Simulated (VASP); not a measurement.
# AlGa3P4 (P1) in VASP: relaxation of cell and atoms with PBE

Aim: the relaxation of cell and atoms of AlGa3P4 with PBE.

All numbers are computed with VASP 6.6.1; they aren't measurements. Logs are shortened: lines on timing, memory, paths and dates and some standing lists are left out, and cuts for length are marked.

### Step 1. The cell of the first run

The typed cell holds 8 atoms: a = 3.979 Å, b = 3.792 Å, c = 10.879 Å, α = 89.50°, β = 88.00°, γ = 89.65°.

### Step 2. Relaxation of cell and atoms, PBE

Input file INCAR:

```
PREC = Accurate
ENCUT = 600
EDIFF = 1E-7
ISMEAR = 0
SIGMA = 0.1
LREAL = False
LASPH = True
NELM = 100
ALGO = Normal
ISIF = 3
LWAVE = False
LCHARG = False
GGA = PE
IBRION = 2
NSW = 80
EDIFFG = -0.025
```

Input file KPOINTS:

```
Automatic mesh
0
Gamma
  4 4 2
```

Input file POSCAR:

```
AlGa3P4
1.0
    3.9779345642      0.0116620602      0.0684301325
    0.0116620602      3.7919325865      0.0166945867
    0.1933534149      0.0471715490     10.8773167555
Al Ga P
1 3 4
Direct
    0.5055760228      0.5153635692      0.5089037197
   -0.0150091025     -0.0089570904      0.7447971254
    0.4994575180      0.5086635728     -0.0017307477
   -0.0169730748      0.0142195130      0.2452264673
    0.5198201500     -0.0341650345      0.8761737664
    0.0036452393      0.4929625384      0.1257176052
    0.5091107161      0.0011243328      0.3775476364
   -0.0056274689      0.5107885988      0.6233644274
```

Potentials or basis: VASP PAW PBE potentials, release 64 (Al, Ga_d, P).

Started as:

```
> cat potpaw_PBE.64/Al/POTCAR potpaw_PBE.64/Ga_d/POTCAR potpaw_PBE.64/P/POTCAR > POTCAR
> mpirun -np 1 vasp_std > vasp.out
```

OUTCAR:

```text
PREC = Accurate
   ENCUT = 600
   EDIFF = 1E-7
   ISMEAR = 0
   LREAL = False
   LASPH = True
   NELM = 100
   ISIF = 3
   GGA = PE
   IBRION = 2
   NSW = 80
   EDIFFG = -0.025

 ion  position               nearest neighbor table
   1  0.506  0.515  0.509-   7 2.32   8 2.35   8 2.35   7 2.43
   2  0.985  0.991  0.745-   8 2.26   5 2.30   8 2.36   5 2.61
   3  0.499  0.509  0.998-   5 2.17   6 2.37   5 2.46   6 2.48
   4  0.983  0.014  0.245-   6 2.22   7 2.33   6 2.37   7 2.58
   5  0.520  0.966  0.876-   3 2.17   2 2.30   3 2.46   2 2.61
   6  0.004  0.493  0.126-   4 2.22   3 2.37   4 2.37   3 2.48
   7  0.509  0.001  0.378-   1 2.32   4 2.33   1 2.43   4 2.58
   8  0.994  0.511  0.623-   2 2.26   1 2.35   1 2.35   2 2.36

  LATTYP: Found a triclinic cell.
 ALAT       =    10.8791373968
 B/A-ratio  =     0.3657036445
 C/A-ratio  =     0.3485558764
 COS(alpha) =     0.0060819025
 COS(beta)  =     0.0087924200
 COS(gamma) =     0.0349797978

  Lattice vectors:

 A1 = (   0.1933534149,   0.0471715490,  10.8773167555)
 A2 = (   3.9779345642,   0.0116620602,   0.0684301325)
 A3 = (   0.0116620602,   3.7919325865,   0.0166945867)

Analysis of symmetry for initial positions (statically):
=====================================================================
 Subroutine PRICEL returns:
 Original cell was already a primitive cell.

 Routine SETGRP: Setting up the symmetry group for a
 triclinic supercell.

 Subroutine GETGRP returns: Found  1 space group operations
 (whereof  1 operations were pure point group operations)
 out of a pool of  2 trial point group operations.

The static configuration has the point symmetry C_1 .

Analysis of symmetry for dynamics (positions and initial velocities):
=====================================================================
 Subroutine PRICEL returns:
 Original cell was already a primitive cell.

 Routine SETGRP: Setting up the symmetry group for a
 triclinic supercell.

 Subroutine GETGRP returns: Found  1 space group operations
 (whereof  1 operations were pure point group operations)
 out of a pool of  2 trial point group operations.

The dynamic configuration has the point symmetry C_1 .

 Subroutine INISYM returns: Found  1 space group operations
 (whereof  1 operations are pure point group operations),
 and found     1 'primitive' translations

----------------------------------------------------------------------------------------

                                     Primitive cell

  volume of cell :     164.0194

  direct lattice vectors                    reciprocal lattice vectors
     3.977934564  0.011662060  0.068430133     0.251465788 -0.000753716 -0.004466746
     0.011662060  3.791932587  0.016694587    -0.000753716  0.263725063 -0.001130296
     0.193353415  0.047171549 10.877316756    -0.001580836 -0.000400025  0.091964273

  length of vectors
     3.978540195  3.791987270 10.879137397     0.251506585  0.263728562  0.091978729

  position of ions in fractional coordinates (direct lattice)
     0.505576023  0.515363569  0.508903720
     0.984990897  0.991042910  0.744797125
     0.499457518  0.508663573  0.998269252
     0.983026925  0.014219513  0.245226467
     0.519820150  0.965834966  0.876173766
     0.003645239  0.492962538  0.125717605
     0.509110716  0.001124333  0.377547636
     0.994372531  0.510788599  0.623364427

  ion indices of the primitive-cell ions
   primitive index   ion index
                 1           1
                 2           2
                 3           3
                 4           4
                 5           5
                 6           6
                 7           7
                 8           8

----------------------------------------------------------------------------------------

 KPOINTS: Automatic mesh

Automatic generation of k-mesh.
 Grid dimensions read from file:
 generate k-points for:    4    4    2

 Generating k-lattice:

  Cartesian coordinates                     Fractional coordinates (reciprocal lattice)
     0.062866447 -0.000188429 -0.001116687     0.250000000 -0.000000000 -0.000000000
    -0.000188429  0.065931266 -0.000282574    -0.000000000  0.250000000  0.000000000
    -0.000790418 -0.000200013  0.045982137    -0.000000000  0.000000000  0.500000000

  Length of vectors
     0.062876646  0.065932141  0.045989365

  Shift w.r.t. Gamma in fractional coordinates (k-lattice)
     0.000000000  0.000000000  0.000000000

 Subroutine IBZKPT returns following result:
 ===========================================

 Found     20 irreducible k-points:

 Following reciprocal coordinates:
            Coordinates               Weight
  0.000000  0.000000  0.000000      1.000000
  0.250000 -0.000000  0.000000      2.000000
  0.500000 -0.000000  0.000000      1.000000
 -0.000000  0.250000  0.000000      2.000000
  0.250000  0.250000  0.000000      2.000000
  0.500000  0.250000  0.000000      2.000000
[... 12 lines left out ...]
  0.250000  0.500000  0.500000      2.000000
  0.500000  0.500000  0.500000      1.000000
   k-points           NKPTS =     20   k-points in BZ     NKDIM =     20   number of bands    NBANDS=     37
   number of dos      NEDOS =    301   number of ions     NIONS =      8
   total plane-waves  NPLWV =  86400
   dimension x,y,z NGX =    32 NGY =   30 NGZ =   90
   dimension x,y,z NGXF=    64 NGYF=   60 NGZF=  180
   ions per type =               1   3   4
   NGX,Y,Z   is equivalent  to a cutoff of  13.37, 13.15, 13.75 a.u.
   NGXF,Y,Z  is equivalent  to a cutoff of  26.74, 26.30, 27.51 a.u.
 SYSTEM =  unknown system
   PREC   = accura    normal or accurate (medium, high low for compatibility)
   ISTART =      0    job   : 0-new  1-cont  2-samecut
   ICHARG =      2    charge: 1-file 2-atom 10-const
   ISPIN  =      1    spin polarized calculation?
   LNONCOLLINEAR =      F non collinear calculations
   LSORBIT =      F    spin-orbit coupling
   LASPH  =      T    aspherical Exc in radial PAW
   ENCUT  =  600.0 eV  44.10 Ry    6.64 a.u.   7.95  7.57 21.73*2*pi/ulx,y,z
   NELM   =    100;   NELMIN=  2; NELMDL= -5     # of ELM steps
   EDIFF  = 0.1E-06   stopping-criterion for ELM
   LREAL  =      F    real-space projection
   EDIFFG = -.3E-01   stopping-criterion for IOM
   NSW    =     80    number of steps for IOM
   IBRION =      2    ionic relax: 0-MD 1-quasi-New 2-CG
   NFREE  =      1    steps in history (QN), initial steepest desc. (CG)
   ISIF   =      3    stress and relaxation
   ISYM   =      2    0-nonsym 1-usesym 2-fastsym
   POTIM  = 0.5000    time-step for ionic-motion
   TEBEG  =    0.0;   TEEND  =   0.0 temperature during run
   PSTRESS=    0.0 pullay stress
   NELECT =      62.0000    total number of electrons
   NUPDOWN=      -1.0000    fix difference up-down
   EMIN   =  10.00;   EMAX   =-10.00  energy-range for DOS
   EFERMI =   0.00;   METHOD = LEGACY
   ISMEAR =     0;   SIGMA  =   0.10  broadening in eV -4-tet -1-fermi 0-gaus
   EFERMI_NEDOS =   21; number of points for ismear=-14 and -15
   IALGO  =     38    algorithm
   IMIX   =      4    mixing-type and parameters
     AMIX     =   0.40;   BMIX     =  1.00
     AMIX_MAG =   1.60;   BMIX_MAG =  1.00
  volume/ion in A,a.u.               =      20.50       138.36
  Fermi-wavevector in a.u.,A,eV,Ry     =   1.183696  2.236862 19.063629  1.401137
  Thomas-Fermi vector in A             =   2.319926
   LORBIT       =      0    0 simple, 1 ext, 2 COOP (PROOUT), +10 PAW based schemes
   GGA     = PE    functional components
   LHFCALC =     F    Hartree Fock is set to
   AEXX    =    0.0000 exact exchange contribution
   IVDW    =     0    specifies the selected vdW correction
   LEPSILON=     F    determine dielectric tensor
   LRPA    =     F    only Hartree local field effects (RPA)
 conjugate gradient relaxation of ions
 non-spin polarized calculation
 Gauss-broadening in eV      SIGMA  =   0.10
  energy-cutoff  :      600.00
  volume of cell :      164.02
 maximum number of plane-waves:      5518
   NGX = 15   NGY = 15   NGZ = 43

--------------------------------------- Ionic step        1  -------------------------------------------

 number of electron      61.9999986 magnetization

 Free energy of the ion-electron system (eV)
  ---------------------------------------------------
  ext. energy  EPLUGINS =         0.00000000
  ---------------------------------------------------
  free energy    TOTEN  =       -36.87309480 eV

  energy without entropy =      -36.87309480  energy(sigma->0) =      -36.87309480

------------------------ aborting loop because EDIFF is reached ----------------------------------------

  FORCE on cell =-STRESS in cart. coord.  units (eV):
  Direction    XX          YY          ZZ          XY          YZ          ZX
  --------------------------------------------------------------------------------------
  -------------------------------------------------------------------------------------
  Total       -1.2496849      7.8867038      3.2108171     -0.0285410     -3.0636990     -3.4400702
  in kB      -12.2071956     77.0390522     31.3639658     -0.2787945    -29.9268832    -33.6033599
  external PRESSURE =      32.0652741 kB  Pullay stress =       0.0000000 kB
[... 107 lines left out ...]
  FREE ENERGIE OF THE ION-ELECTRON SYSTEM (eV)
  ---------------------------------------------------
  free  energy   TOTEN  =       -37.4591794002 eV

  energy  without entropy=      -37.4591794002  energy(sigma->0) =      -37.45917940

[... ionic steps 4 to 13 ...]

--------------------------------------- Ionic step       14  -------------------------------------------

 number of electron      61.9999980 magnetization

------------------------ aborting loop because EDIFF is reached ----------------------------------------

  FORCE on cell =-STRESS in cart. coord.  units (eV):
  Direction    XX          YY          ZZ          XY          YZ          ZX
  --------------------------------------------------------------------------------------
  -------------------------------------------------------------------------------------
  Total       -0.0011662     -0.0128074     -0.0132748      0.0028605      0.0208227     -0.0006621
  in kB       -0.0111776     -0.1227497     -0.1272301      0.0274164      0.1995718     -0.0063458
  external PRESSURE =      -0.0870525 kB  Pullay stress =       0.0000000 kB
[... 69 lines left out ...]
  energy  without entropy=      -37.5770243796  energy(sigma->0) =      -37.57702438

--------------------------------------- Ionic step       16  -------------------------------------------

 number of electron      61.9999978 magnetization

 Free energy of the ion-electron system (eV)
  ---------------------------------------------------
  ext. energy  EPLUGINS =         0.00000000
  ---------------------------------------------------
  free energy    TOTEN  =       -37.57732750 eV

  energy without entropy =      -37.57732750  energy(sigma->0) =      -37.57732750

 E-fermi :   4.7938     XC(G=0):  -9.5370

 val. band max:        4.3676068848   @ k =   0.0000   0.0000   0.0000
 cond. band min:       5.9387465648   @ k =   0.0000   0.0000   0.5000
 fundamental gap:      1.5711396800
 Fermi energy:         4.7937793305

 k-point     1 :       0.0000    0.0000    0.0000
  band No.  band energies     occupation
      1     -10.1518      2.00000
      2     -10.1243      2.00000
      3     -10.0749      2.00000
      4     -10.0597      2.00000
      5     -10.0592      2.00000
      6     -10.0452      2.00000
[... 824 lines left out ...]
  FREE ENERGIE OF THE ION-ELECTRON SYSTEM (eV)
  ---------------------------------------------------
  free  energy   TOTEN  =       -37.5773274958 eV

  energy  without entropy=      -37.5773274958  energy(sigma->0) =      -37.57732750

 reached required accuracy - stopping structural energy minimisation
```

Run time: 15 min. Hardware: 1 thread of AMD EPYC 9R45 (Zen 5), shared host; peak memory 0.33 GiB.

What came out:

* Free energy: -37.5773 eV
* Relaxed volume: 20.89 Å³/atom
* Relaxed cell: a = 3.913 Å, b = 3.910 Å, c = 10.925 Å, α = 90.00°, β = 90.03°, γ = 89.98°
* Space group after relaxing (to 0.1 Å): P-4m2 (No. 115)
* Energy gained by relaxing: 88.0 meV/atom
* Ionic steps: 16
* Pressure after relaxing: 0.0 GPa
* Largest force after relaxing: 0.021 eV/Å
* Band gap on the k mesh: 1.57 eV (least direct gap 1.62 eV)

Forces in eV/Å, atoms in the order of the input:
```
Al   0.002 -0.010  0.012
Ga  -0.003 -0.002 -0.010
Ga   0.004 -0.001 -0.012
Ga   0.001 -0.009  0.003
P   -0.002  0.014 -0.016
P   -0.005  0.008  0.000
P    0.002 -0.005  0.013
P   -0.001  0.007  0.010
```

Step by step:
```csv
step,energy change (eV),largest force (eV/Å),pressure (GPa),volume (Å³)
1,0.0000,2.6326,3.21,164.02
2,-0.5301,0.7735,-2.48,173.70
3,-0.5861,0.7913,-1.54,171.09
4,-0.6861,0.3024,-0.05,167.32
5,-0.6866,0.3046,0.07,167.05
6,-0.6975,0.1084,0.06,167.03
7,-0.6975,0.1081,0.07,167.03
8,-0.7000,0.0807,-0.03,167.22
9,-0.7004,0.0860,-0.09,167.35
10,-0.7017,0.0623,0.00,167.14
11,-0.7023,0.0670,0.12,166.89
12,-0.7033,0.0461,-0.03,167.22
13,-0.7033,0.0519,-0.08,167.31
14,-0.7039,0.0380,-0.01,167.17
15,-0.7039,0.0396,0.02,167.12
16,-0.7042,0.0209,0.00,167.15
```

Final structure:
```yaml
crystal:
  lattice:
    - [3.91270, 0.00037, -0.00135]
    - [0.00074, 3.91020, 0.00014]
    - [-0.00143, -0.00129, 10.92505]
  atoms:
    - { symbol: Al, position: [0.49977, 0.50137, 0.49978] }
    - { symbol: Ga, position: [0.00040, 0.99958, 0.75010] }
    - { symbol: Ga, position: [0.49991, 0.49886, 0.00027] }
    - { symbol: Ga, position: [0.99969, 0.00050, 0.24998] }
    - { symbol: P, position: [0.50041, 0.99875, 0.87529] }
    - { symbol: P, position: [0.00008, 0.50002, 0.12502] }
    - { symbol: P, position: [0.49977, 0.00124, 0.37550] }
    - { symbol: P, position: [0.99997, 0.49967, 0.62406] }
```

Levels at points of the mesh, in eV from the valence-band top:
```tsv
k point	band 29	band 30	band 31	band 32	band 33	band 34
(0.00, 0.00, 0.00)	-0.04	-0.03	0.00	1.62	1.68	1.98
(0.50, 0.00, 0.00)	-1.02	-0.99	-0.94	1.59	2.02	3.14
(0.00, 0.50, 0.00)	-1.03	-0.99	-0.94	1.58	2.01	3.13
(0.50, 0.50, 0.00)	-2.44	-2.43	-2.42	1.68	1.68	1.76
(0.00, 0.00, 0.50)	-0.70	-0.54	-0.53	1.57	1.77	2.50
(0.50, 0.00, 0.50)	-1.08	-1.07	-1.06	2.53	2.60	2.63
(0.00, 0.50, 0.50)	-1.10	-1.08	-1.07	2.52	2.59	2.62
(0.50, 0.50, 0.50)	-2.87	-2.81	-2.80	2.63	2.64	2.77
```

A k mesh can miss the band edges.
